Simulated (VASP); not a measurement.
Here is a VASP 6.6.1 calculation.

Contents of INCAR:

```
SYSTEM = S
PREC = Accurate
ENCUT = 520
EDIFF = 1E-6
ISMEAR = -1
SIGMA = 0.08
LREAL = .False.
LASPH = .True.
NELM = 60
ALGO = Normal
ISIF = 2
LWAVE = .False.
LCHARG = .False.
GGA = PE
NBANDS = 9
```

KPOINTS

```
Automatic mesh
0
Gamma
  16 16 16
  0 0 0
```

File POSCAR:

```
S
1.0
    2.6147331530      0.0000000000      0.0000000000
    0.0000000000      2.6147331530      0.0000000000
    0.0000000000      0.0000000000      2.6147331530
S
1
Direct
    0.0000000000      0.0000000000      0.0000000000
```

Potentials or basis: VASP PAW PBE potentials, release 64 (S).

Run with:

```sh
$ cat potpaw_PBE.64/S/POTCAR > POTCAR
$ mpirun -np 1 vasp_std > vasp.out
```

(1) Estimate the band gap on the k mesh.

(2) What does it give for the pressure?

## Answers

(1) zero (bands 3 and 4 overlap by 6.44 eV).

(2) -3.2 GPa.

Caveat: the cell stands under tension.

Timing: the PBE single point behind this took 24 s on one MPI rank of Intel Xeon 8259CL. The host was shared with other jobs.
